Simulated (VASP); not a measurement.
Input of a VASP 6.6.1 run:

The input INCAR:

```
PREC = Accurate
ENCUT = 520
EDIFF = 1E-8
ISMEAR = -1
SIGMA = 0.1
LREAL = F
LASPH = T
NELM = 100
ALGO = Normal
ISIF = 2
LWAVE = F
LCHARG = T
GGA = PS
NBANDS = 21
IBRION = 8
NSW = 1
```

The input KPOINTS:

```
Automatic mesh
0
Gamma
  16 16 10
```

Contents of POSCAR:

```
Ru
1.0
    2.6641972977      0.0000000000      0.0000000000
   -1.3320986488      2.3072625405      0.0000000000
    0.0000000000      0.0000000000      4.2055101818
Ru
2
Direct
    0.3333333333      0.6666666667      0.2500000000
    0.6666666667      0.3333333333      0.7500000000
```

Potentials or basis: VASP PAW PBE potentials, release 64 (Ru_pv).

Run with:

```sh
$ cat potpaw_PBE.64/Ru_pv/POTCAR > POTCAR
$ mpirun -np 1 vasp_std > vasp.out
```

**Question.** What does it give for the highest phonon frequency at Γ?

**Answer.** 286 cm⁻¹.

Phonon frequencies in cm⁻¹ (negative: imaginary):
```
              q point        frequencies
(0.000, 0.000, 0.000)  0 0 0 212 212 286
```

Caveat: the cell stands under pressure or tension, which shifts response properties.

The PBEsol phonon run behind this took 6.8 min on one MPI rank of Intel Xeon 6975P-C (Granite Rapids). The host was shared with other jobs.
